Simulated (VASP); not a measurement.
# Cu5C2 in VASP: single point with PBE+D4

Aim: the single point of Cu5C2 with PBE+D4.

Everything below comes from runs of VASP 6.6.1. Logs are shortened: lines on timing, memory, paths and dates and some standing lists are left out, and cuts for length are marked.

## Step 1: The cell of the first run

The cell holds a slab with vacuum, 7 atoms: a = 2.460 Å, b = 2.460 Å, c = 30.000 Å, α = 90.00°, β = 90.00°, γ = 60.00°.

## Step 2: Single point, PBE+D4

INCAR reads:

```
PREC = Accurate ; ENCUT = 520
EDIFF = 1E-6 ; ISMEAR = 0
SIGMA = 0.1 ; LREAL = F
LASPH = T ; NELM = 120
ALGO = Normal ; ISIF = 2
LWAVE = F ; LCHARG = T
LDIPOL = T ; IDIPOL = 3
DIPOL = 0.5 0.5 0.343 ; GGA = PE
IVDW = 13 ; LELF = T
LVHAR = T ; LVACPOTAV = T
NBANDS = 40 ; GGA_COMPAT = F
NELMDL = -8
```

KPOINTS reads:

```
Automatic mesh
0
Gamma
  14 14 1
```

POSCAR reads:

```
Cu5C2
1.0
    2.4600000000      0.0000000000      0.0000000000
    1.2300000000      2.1304224933      0.0000000000
    0.0000000000      0.0000000000     30.0000000000
Cu C
5 2
Direct
    0.6666666667      0.6666666667      0.1333333333
    0.3333333333      0.3333333333      0.2029040408
    0.0000000000      0.0000000000      0.2724747482
    0.6666666667      0.6666666667      0.3421130280
    0.3333333333      0.3333333333      0.4122077257
    0.3333333333      0.3333333333      0.5196765800
    0.0000000000      0.0000000000      0.5197056602
```

Potentials or basis: VASP PAW PBE potentials, release 64 (Cu, C).

Command:

```console
> cat potpaw_PBE.64/Cu/POTCAR potpaw_PBE.64/C/POTCAR > POTCAR
> mpirun -np 1 vasp_std > vasp.out
```

OUTCAR:

```text
PREC = Accurate
   ENCUT = 520
   EDIFF = 1E-6
   ISMEAR = 0
   LREAL = F
   LASPH = T
   NELM = 120
   ISIF = 2
   GGA = PE
   IVDW = 13
   NELMDL = -8

 ion  position               nearest neighbor table
   1  0.667  0.667  0.133-   2 2.52   2 2.52   2 2.52
   2  0.333  0.333  0.203-   3 2.52   3 2.52   3 2.52   1 2.52   1 2.52   1 2.52
   3  0.000  0.000  0.272-   2 2.52   2 2.52   2 2.52   4 2.53   4 2.53   4 2.53
   4  0.667  0.667  0.342-   3 2.53   3 2.53   3 2.53   5 2.54   5 2.54   5 2.54
   5  0.333  0.333  0.412-   4 2.54   4 2.54   4 2.54
   6  0.333  0.333  0.520-   7 1.42   7 1.42   7 1.42
   7  0.000  0.000  0.520-   6 1.42   6 1.42   6 1.42

  LATTYP: Found a hexagonal cell.
 ALAT       =     2.4600000000
 C/A-ratio  =    12.1951219513

  Lattice vectors:

 A1 = (  -1.2300000000,  -2.1304224933,   0.0000000000)
 A2 = (   2.4600000000,   0.0000000000,   0.0000000000)
 A3 = (   0.0000000000,   0.0000000000,  30.0000000000)

Analysis of symmetry for initial positions (statically):
=====================================================================
 Subroutine PRICEL returns:
 Original cell was already a primitive cell.

 Routine SETGRP: Setting up the symmetry group for a
 hexagonal supercell.

 Subroutine GETGRP returns: Found  6 space group operations
 (whereof  6 operations were pure point group operations)
 out of a pool of 24 trial point group operations.

The static configuration has the point symmetry C_3v.

Analysis of symmetry for dynamics (positions and initial velocities):
=====================================================================
 Subroutine PRICEL returns:
 Original cell was already a primitive cell.

 Routine SETGRP: Setting up the symmetry group for a
 hexagonal supercell.

 Subroutine GETGRP returns: Found  6 space group operations
 (whereof  6 operations were pure point group operations)
 out of a pool of 24 trial point group operations.

The dynamic configuration has the point symmetry C_3v.

 Subroutine INISYM returns: Found  6 space group operations
 (whereof  6 operations are pure point group operations),
 and found     1 'primitive' translations

----------------------------------------------------------------------------------------

                                     Primitive cell

  volume of cell :     157.2252

  direct lattice vectors                    reciprocal lattice vectors
[... 105 lines left out ...]
   TEBEG  =    0.0;   TEEND  =   0.0 temperature during run
   PSTRESS=    0.0 pullay stress
   NELECT =      63.0000    total number of electrons
   NUPDOWN=      -1.0000    fix difference up-down
   EMIN   =  10.00;   EMAX   =-10.00  energy-range for DOS
   EFERMI =   0.00;   METHOD = LEGACY
   ISMEAR =     0;   SIGMA  =   0.10  broadening in eV -4-tet -1-fermi 0-gaus
   EFERMI_NEDOS =   21; number of points for ismear=-14 and -15
   IALGO  =     38    algorithm
   IMIX   =      4    mixing-type and parameters
     AMIX     =   0.40;   BMIX     =  1.00
     AMIX_MAG =   1.60;   BMIX_MAG =  1.00
  volume/ion in A,a.u.               =      22.46       151.57
  Fermi-wavevector in a.u.,A,eV,Ry     =   1.206927  2.280761 19.819234  1.456673
  Thomas-Fermi vector in A             =   2.342580
   LORBIT       =      0    0 simple, 1 ext, 2 COOP (PROOUT), +10 PAW based schemes
   GGA     = PE    functional components
   LHFCALC =     F    Hartree Fock is set to
   AEXX    =    0.0000 exact exchange contribution
   IVDW    =    13    specifies the selected vdW correction
   LEPSILON=     F    determine dielectric tensor
   LRPA    =     F    only Hartree local field effects (RPA)
 non-spin polarized calculation
 Gauss-broadening in eV      SIGMA  =   0.10
  energy-cutoff  :      520.00
  volume of cell :      157.23
 maximum number of plane-waves:      4286
   NGX =  9   NGY =  9   NGZ =111

 dipolmoment           0.000000      0.000000      0.000480 electrons x Angstroem

 number of electron      62.9999974 magnetization

 dipolmoment           0.000000      0.000000     -0.027995 electrons x Angstroem

 Free energy of the ion-electron system (eV)
  ---------------------------------------------------
  ext. energy  EPLUGINS =         0.00000000
  ---------------------------------------------------
  free energy    TOTEN  =       -35.96313393 eV

  energy without entropy =      -35.95295647  energy(sigma->0) =      -35.95804520

 E-fermi :   1.1353     XC(G=0):  -6.3256

 val. band max:        1.1289098435   @ k =   0.5000   0.2143   0.0000
 cond. band min:       1.2378261599   @ k =   0.4286   0.0000   0.0000
 fundamental gap:      0.1089163164
 Fermi energy:         1.1353055389

 k-point     1 :       0.0000    0.0000    0.0000
  band No.  band energies     occupation
      1     -18.7553      2.00000
      2      -8.4648      2.00000
      3      -7.6113      2.00000
      4      -6.9866      2.00000
      5      -6.1746      2.00000
      6      -4.9662      2.00000
[... 1021 lines left out ...]
     39       7.9558      0.00000
     40       8.2639      0.00000

------------------------ aborting loop because EDIFF is reached ----------------------------------------

  DFT-D4 for vdW energy calculation

  Edisp (eV):   -2.88981

  FORCE on cell =-STRESS in cart. coord.  units (eV):
  Direction    XX          YY          ZZ          XY          YZ          ZX
  --------------------------------------------------------------------------------------
  -------------------------------------------------------------------------------------
  Total       2.57744     2.57744     0.28972     0.00000     0.00000     0.00000
  in kB      26.26497    26.26497     2.95236     0.00000     0.00000     0.00000
  external pressure =       18.49 kB  Pullay stress =        0.00 kB

 VOLUME and BASIS-vectors are now :
 -----------------------------------------------------------------------------
  energy-cutoff  :      520.00
  volume of cell :      157.23
      direct lattice vectors                 reciprocal lattice vectors
     2.460000000  0.000000000  0.000000000     0.406504065 -0.234695231  0.000000000
     1.230000000  2.130422493  0.000000000     0.000000000  0.469390463  0.000000000
     0.000000000  0.000000000 30.000000000     0.000000000  0.000000000  0.033333333

 POSITION                                       TOTAL-FORCE (eV/Angst)
 -----------------------------------------------------------------------------------
      2.46000      1.42028      4.00000        -0.000000      0.000000     -0.102440
      1.23000      0.71014      6.08712        -0.000000     -0.000000      0.066288
      0.00000      0.00000      8.17424        -0.000000      0.000000      0.009694
      2.46000      1.42028     10.26339        -0.000000     -0.000000     -0.003724
      1.23000      0.71014     12.36623         0.000000      0.000000      0.010854
      1.23000      0.71014     15.59030         0.000000     -0.000000      0.010659
      0.00000      0.00000     15.59117         0.000000      0.000000      0.008669
 -----------------------------------------------------------------------------------
    total drift:                               -0.000000     -0.000000      0.013385

  FREE ENERGIE OF THE ION-ELECTRON SYSTEM (eV)
  ---------------------------------------------------
  free  energy   TOTEN  =       -38.8529479114 eV

  energy  without entropy=      -38.8427704550  energy(sigma->0) =      -38.84785918

 vacuum level on the upper side and lower side of the slab         5.135         6.096
```

OSZICAR:

```text
N       E                     dE             d eps       ncg     rms          rms(c)
DAV:   1     0.600475345008E+03    0.60048E+03   -0.27624E+04  1920   0.205E+03
DAV:   2     0.422633297297E+02   -0.55821E+03   -0.52561E+03  2008   0.426E+02
DAV:   3    -0.375300092222E+02   -0.79793E+02   -0.72134E+02  2536   0.203E+02
DAV:   4    -0.428473369414E+02   -0.53173E+01   -0.51413E+01  2584   0.539E+01
[... 51 lines left out ...]
DAV:  56    -0.359631621700E+02    0.65069E-05   -0.66865E-06  2640   0.226E-02    0.676E-02
DAV:  57    -0.359631543131E+02    0.78570E-05   -0.41383E-06  1760   0.426E-02    0.625E-02
DAV:  58    -0.359631411479E+02    0.13165E-04   -0.11834E-05  2264   0.576E-02    0.542E-02
DAV:  59    -0.359631339683E+02    0.71796E-05   -0.29541E-06  1824   0.267E-02    0.501E-02
DAV:  60    -0.359631339262E+02    0.42089E-07   -0.88096E-07  1344   0.682E-03
   1 F= -.38852948E+02 E0= -.38847859E+02  d E =-.101775E-01
```

stdout:

```text
POSCAR found type information on POSCAR CuC
 POSCAR found :  2 types and       7 ions
 scaLAPACK will be used
 LDA part: xc-table for (Slater+PW92), standard interpolation
 POSCAR, INCAR and KPOINTS ok, starting setup
 FFT: planning ... GRIDC
 FFT: planning ... GRID_SOFT
 FFT: planning ... GRID
 WAVECAR not read
 entering main loop
 -----------------------------------------------------------------------------
|                                                                             |
|           W    W    AA    RRRRR   N    N  II  N    N   GGGG   !!!           |
|           W    W   A  A   R    R  NN   N  II  NN   N  G    G  !!!           |
|           W    W  A    A  R    R  N N  N  II  N N  N  G       !!!           |
|           W WW W  AAAAAA  RRRRR   N  N N  II  N  N N  G  GGG   !            |
|           WW  WW  A    A  R   R   N   NN  II  N   NN  G    G                |
|           W    W  A    A  R    R  N    N  II  N    N   GGGG   !!!           |
|                                                                             |
|     Did not find any points to average over, which means that no vacuum     |
|     field-free region was found. Please increase the size of  your cell     |
|     in the dimension of the dipole correction to obtain accurate            |
|     workfunction values.                                                    |
|                                                                             |
 -----------------------------------------------------------------------------
```

It took 20 min on 1 thread of Intel Xeon 8259CL, shared host; peak memory 0.33 GiB.

Results:

| Property | Result |
| --- | --- |
| Free energy | -38.8529 eV |
| Largest force | 0.102 eV/Å |
| Band gap on the k mesh | zero (an odd number of electrons rules out a gap without spin polarisation) |
| Dispersion energy per atom | -0.413 eV |

Forces in eV/Å, atoms in the order of the input:
```
Cu   0.000  0.000 -0.102
Cu   0.000  0.000  0.066
Cu   0.000  0.000  0.010
Cu   0.000  0.000 -0.004
Cu   0.000  0.000  0.011
C    0.000  0.000  0.011
C    0.000  0.000  0.009
```

Levels at points of the mesh, in eV from the Fermi level:
| k point | band 30 | band 31 | band 32 | band 33 | band 34 | band 35 |
| --- | --- | --- | --- | --- | --- | --- |
| (0.00, 0.00, 0.00) | -1.73 | -1.73 | -1.67 | -1.67 | -1.13 | -0.55 |
| (0.50, 0.00, 0.00) | -0.41 | 0.52 | 1.11 | 1.37 | 1.62 | 1.76 |
